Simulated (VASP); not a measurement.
# BN (P1) in VASP: single point with PBEsol

Aim: the single point of BN with PBEsol.

Everything below comes from runs of VASP 6.6.1. Logs are shortened: lines on timing, memory, paths and dates and some standing lists are left out, and cuts for length are marked.

**1. The cell of the first run**

The typed cell holds 2 atoms: a = 2.508 Å, b = 2.508 Å, c = 3.274 Å, α = 101.11°, β = 101.11°, γ = 119.81°.

**2. Single point, PBEsol**

INCAR

```
ALGO = Normal ; EDIFF = 1E-6
ENCUT = 600 ; GGA = PS
GGA_COMPAT = False ; ISIF = 2
ISMEAR = 0 ; LASPH = True
LCHARG = False ; LREAL = False
LWAVE = False ; NBANDS = 11
NELM = 120 ; PREC = Accurate
SIGMA = 0.01
```

KPOINTS

```
k-points
0
Gamma
  6 6 4
```

POSCAR

```
BN
1.0
    2.5080409200      0.0000000000      0.0000000000
   -1.2467107600      2.1762310400      0.0000000000
   -0.6306650800     -1.0881155200      3.0225400000
B N
1 1
Direct
    0.9796430000      0.9834990000      0.0018060000
    0.6685060000      0.3323850000      0.9849990000
```

Potentials or basis: VASP PAW PBE potentials, release 64 (B, N).

Launch:

```console
> cat potpaw_PBE.64/B/POTCAR potpaw_PBE.64/N/POTCAR > POTCAR
> mpirun -np 1 vasp_std > vasp.out
```

OUTCAR:

```text
EDIFF = 1E-6
   ENCUT = 600
   GGA = PS
   ISIF = 2
   ISMEAR = 0
   LASPH = True
   LREAL = False
   NELM = 120
   PREC = Accurate

 ion  position               nearest neighbor table
   1  0.980  0.983  0.002-   2 1.40   2 1.43   2 1.52
   2  0.669  0.332  0.985-   1 1.40   1 1.43   1 1.52

  LATTYP: Found a face centered orthorhombic cell.
 ALAT       =     2.5153399993
 B/A-ratio  =     1.7253460737
 C/A-ratio  =     2.4032854412

  Lattice vectors:

 A1 = (  -1.8773758400,   1.0881155200,   3.0225400000)
 A2 = (   0.6306650800,   1.0881155200,   3.0225400000)
 A3 = (  -1.2467107600,   2.1762310400,   0.0000000000)

Analysis of symmetry for initial positions (statically):
=====================================================================
 Subroutine PRICEL returns:
 Original cell was already a primitive cell.

 Routine SETGRP: Setting up the symmetry group for a
 face centered orthorhombic supercell.

 Subroutine GETGRP returns: Found  1 space group operations
 (whereof  1 operations were pure point group operations)
 out of a pool of  8 trial point group operations.

The static configuration has the point symmetry C_1 .

Analysis of symmetry for dynamics (positions and initial velocities):
=====================================================================
 Subroutine PRICEL returns:
 Original cell was already a primitive cell.

 Routine SETGRP: Setting up the symmetry group for a
 face centered orthorhombic supercell.

 Subroutine GETGRP returns: Found  1 space group operations
 (whereof  1 operations were pure point group operations)
 out of a pool of  8 trial point group operations.

The dynamic configuration has the point symmetry C_1 .

 Subroutine INISYM returns: Found  1 space group operations
 (whereof  1 operations are pure point group operations),
 and found     1 'primitive' translations

----------------------------------------------------------------------------------------

                                     Primitive cell

  volume of cell :      16.4973

  direct lattice vectors                    reciprocal lattice vectors
     2.508040920  0.000000000  0.000000000     0.398717578  0.228415772  0.165423783
    -1.246710760  2.176231040  0.000000000     0.000000000  0.459510034  0.165423783
    -0.630665080 -1.088115520  3.022540000     0.000000000  0.000000000  0.330847565

  length of vectors
     2.508040920  2.508040920  3.273756539     0.488379463  0.488379463  0.330847565

  position of ions in fractional coordinates (direct lattice)
     0.979643000  0.983499000  0.001806000
     0.668506000  0.332385000  0.984999000

  ion indices of the primitive-cell ions
   primitive index   ion index
                 1           1
                 2           2

----------------------------------------------------------------------------------------

 KPOINTS: k-points

Automatic generation of k-mesh.
 Grid dimensions read from file:
 generate k-points for:    6    6    4

 Generating k-lattice:

  Cartesian coordinates                     Fractional coordinates (reciprocal lattice)
     0.066452930  0.038069295  0.027570630     0.166666667  0.000000000  0.000000000
     0.000000000  0.076585006  0.027570630     0.000000000  0.166666667  0.000000000
     0.000000000  0.000000000  0.082711891     0.000000000  0.000000000  0.250000000

  Length of vectors
     0.081396577  0.081396577  0.082711891

  Shift w.r.t. Gamma in fractional coordinates (k-lattice)
     0.000000000  0.000000000  0.000000000

 -----------------------------------------------------------------------------
|                                                                             |
|           W    W    AA    RRRRR   N    N  II  N    N   GGGG   !!!           |
|           W    W   A  A   R    R  NN   N  II  NN   N  G    G  !!!           |
|           W    W  A    A  R    R  N N  N  II  N N  N  G       !!!           |
|           W WW W  AAAAAA  RRRRR   N  N N  II  N  N N  G  GGG   !            |
|           WW  WW  A    A  R   R   N   NN  II  N   NN  G    G                |
|           W    W  A    A  R    R  N    N  II  N    N   GGGG   !!!           |
|                                                                             |
|     Your reciprocal lattice and k-lattice belong to different lattice       |
|     classes:                                                                |
|                                                                             |
|        The reciprocal lattice is body-centered orthorhombic,                |
|        whereas your k-lattice is base-centered monoclinic.                  |
|                                                                             |
|     Results are often still useful ...                                      |
|                                                                             |
 -----------------------------------------------------------------------------

 WARNING: IBZKPT: internal override: KBLOWUP is changed to .FALSE.
      ... skipping the blow-up phase ...

 Subroutine IBZKPT returns following result:
 ===========================================

 Found     76 irreducible k-points:

 Following reciprocal coordinates:
            Coordinates               Weight
  0.000000  0.000000  0.000000      1.000000
  0.166667 -0.000000  0.000000      2.000000
  0.333333 -0.000000  0.000000      2.000000
  0.500000  0.000000  0.000000      1.000000
  0.000000  0.166667  0.000000      2.000000
  0.166667  0.166667  0.000000      2.000000
[... 16 lines left out ...]
  0.333333 -0.000000  0.250000      2.000000
  0.500000  0.000000  0.250000      2.000000
 [... further k-points ...]
   k-points           NKPTS =     76   k-points in BZ     NKDIM =     76   number of bands    NBANDS=     11
   number of dos      NEDOS =    301   number of ions     NIONS =      2
   total plane-waves  NPLWV =  11200
   dimension x,y,z NGX =    20 NGY =   20 NGZ =   28
   dimension x,y,z NGXF=    40 NGYF=   40 NGZF=   56
   ions per type =               1   1
   NGX,Y,Z   is equivalent  to a cutoff of  13.26, 13.26, 14.22 a.u.
   NGXF,Y,Z  is equivalent  to a cutoff of  26.51, 26.51, 28.44 a.u.
 SYSTEM =  unknown system
   PREC   = accura    normal or accurate (medium, high low for compatibility)
   ISTART =      0    job   : 0-new  1-cont  2-samecut
   ICHARG =      2    charge: 1-file 2-atom 10-const
   ISPIN  =      1    spin polarized calculation?
   LNONCOLLINEAR =      F non collinear calculations
   LSORBIT =      F    spin-orbit coupling
   LASPH  =      T    aspherical Exc in radial PAW
   ENCUT  =  600.0 eV  44.10 Ry    6.64 a.u.   5.01  5.01  6.54*2*pi/ulx,y,z
   NELM   =    120;   NELMIN=  2; NELMDL= -5     # of ELM steps
   EDIFF  = 0.1E-05   stopping-criterion for ELM
   LREAL  =      F    real-space projection
   EDIFFG = 0.1E-04   stopping-criterion for IOM
   NSW    =      0    number of steps for IOM
   IBRION =     -1    ionic relax: 0-MD 1-quasi-New 2-CG
   NFREE  =      0    steps in history (QN), initial steepest desc. (CG)
   ISIF   =      2    stress and relaxation
   ISYM   =      2    0-nonsym 1-usesym 2-fastsym
   POTIM  = 0.5000    time-step for ionic-motion
   TEBEG  =    0.0;   TEEND  =   0.0 temperature during run
   PSTRESS=    0.0 pullay stress
   NELECT =       8.0000    total number of electrons
   NUPDOWN=      -1.0000    fix difference up-down
   EMIN   =  10.00;   EMAX   =-10.00  energy-range for DOS
   EFERMI =   0.00;   METHOD = LEGACY
   ISMEAR =     0;   SIGMA  =   0.01  broadening in eV -4-tet -1-fermi 0-gaus
   EFERMI_NEDOS =   21; number of points for ismear=-14 and -15
   IALGO  =     38    algorithm
   IMIX   =      4    mixing-type and parameters
     AMIX     =   0.40;   BMIX     =  1.00
     AMIX_MAG =   1.60;   BMIX_MAG =  1.00
  volume/ion in A,a.u.               =       8.25        55.66
  Fermi-wavevector in a.u.,A,eV,Ry     =   1.286178  2.430523 22.507475  1.654253
  Thomas-Fermi vector in A             =   2.418268
   LORBIT       =      0    0 simple, 1 ext, 2 COOP (PROOUT), +10 PAW based schemes
   GGA     = PS    functional components
   LHFCALC =     F    Hartree Fock is set to
   AEXX    =    0.0000 exact exchange contribution
   IVDW    =     0    specifies the selected vdW correction
   LEPSILON=     F    determine dielectric tensor
   LRPA    =     F    only Hartree local field effects (RPA)
 non-spin polarized calculation
 Gauss-broadening in eV      SIGMA  =   0.01
  energy-cutoff  :      600.00
  volume of cell :       16.50
 maximum number of plane-waves:       563
   NGX =  9   NGY =  9   NGZ = 13

 number of electron       8.0000000 magnetization

 Free energy of the ion-electron system (eV)
  ---------------------------------------------------
  ext. energy  EPLUGINS =         0.00000000
  ---------------------------------------------------
  free energy    TOTEN  =       -18.14008843 eV

  energy without entropy =      -18.14008843  energy(sigma->0) =      -18.14008843

 E-fermi :   3.3395     XC(G=0): -10.9171

 val. band max:        3.1864062376   @ k =   0.5000   0.5000   0.0000
 cond. band min:       6.0421382186   @ k =   0.5000   0.5000   0.5000
 fundamental gap:      2.8557319810
 Fermi energy:         3.3394969857

 k-point     1 :       0.0000    0.0000    0.0000
  band No.  band energies     occupation
      1     -14.9142      2.00000
      2      -0.4767      2.00000
      3       0.8867      2.00000
      4       2.5031      2.00000
      5       8.6147      0.00000
      6      13.4815      0.00000
      7      15.5685      0.00000
      8      16.1999      0.00000
      9      18.1598      0.00000
     10      28.3954      0.00000
     11      30.3674      0.00000

 k-point     2 :       0.1667   -0.0000    0.0000
  band No.  band energies     occupation
      1     -14.3274      2.00000
      2      -0.2077      2.00000
      3       0.0459      2.00000
      4       0.4075      2.00000
      5       9.8999      0.00000
      6      13.7040      0.00000
      7      14.4910      0.00000
      8      17.6031      0.00000
      9      19.4354      0.00000
     10      25.1755      0.00000
     11      29.1512      0.00000
[... 295 lines left out ...]
 k-point    24 :       0.5000    0.0000    0.2500
  band No.  band energies     occupation
      1     -11.4590      2.00000
      2      -5.7542      2.00000
      3      -1.5175      2.00000
      4       1.5687      2.00000
      5       8.5760      0.00000
      6      12.4370      0.00000
      7      16.5460      0.00000
      8      19.7379      0.00000
      9      24.3951      0.00000
     10      25.0758      0.00000
     11      26.6601      0.00000

 [... further k-points ...]

------------------------ aborting loop because EDIFF is reached ----------------------------------------

  FORCE on cell =-STRESS in cart. coord.  units (eV):
  Direction    XX          YY          ZZ          XY          YZ          ZX
  --------------------------------------------------------------------------------------
  -------------------------------------------------------------------------------------
  Total       -0.6324314      0.6522673      0.5054427     -0.5362875      0.1198234      0.0556383
  in kB      -61.4203520     63.3467782     49.0874939    -52.0830736     11.6369905      5.4034677
  external PRESSURE =      17.0046401 kB  Pullay stress =       0.0000000 kB

 VOLUME and BASIS-vectors are now :
 -----------------------------------------------------------------------------
  energy-cutoff  :      600.00
  volume of cell :       16.50
      direct lattice vectors                 reciprocal lattice vectors
     2.508040920  0.000000000  0.000000000     0.398717578  0.228415772  0.165423783
    -1.246710760  2.176231040  0.000000000     0.000000000  0.459510034  0.165423783
    -0.630665080 -1.088115520  3.022540000     0.000000000  0.000000000  0.330847565

 POSITION                                       TOTAL-FORCE (eV/Angst)
 -----------------------------------------------------------------------------------
      1.22971      2.13836      0.00546         1.668210      2.095512     -0.584146
      0.64105     -0.34845      2.97720        -1.668210     -2.095512      0.584146
 -----------------------------------------------------------------------------------
    total drift:                               -0.000242     -0.000061     -0.000151

  FREE ENERGIE OF THE ION-ELECTRON SYSTEM (eV)
  ---------------------------------------------------
  free  energy   TOTEN  =       -18.1400884271 eV

  energy  without entropy=      -18.1400884271  energy(sigma->0) =      -18.14008843
```

Wall time 6.2 s (1 thread of Intel Xeon 6975P-C (Granite Rapids), shared host); peak memory 0.13 GiB.

What came out:

```
Free energy            : -18.1401 eV
Pressure               : 1.7 GPa
Largest force          : 2.741 eV/Å
Band gap on the k mesh : 2.86 eV, indirect (least direct gap 4.44 eV)
```

Forces on the atoms (eV/Å):
```
B    1.668  2.096 -0.584
N   -1.668 -2.096  0.584
```

Stress tensor (GPa, compression positive):
```
-6.14 -5.21  0.54
-5.21  6.33  1.16
 0.54  1.16  4.91
```

Caveat: the k points lie up to 0.52 Å⁻¹ apart; the PAW data sets were made with another functional, which shifts forces and pressure a little.
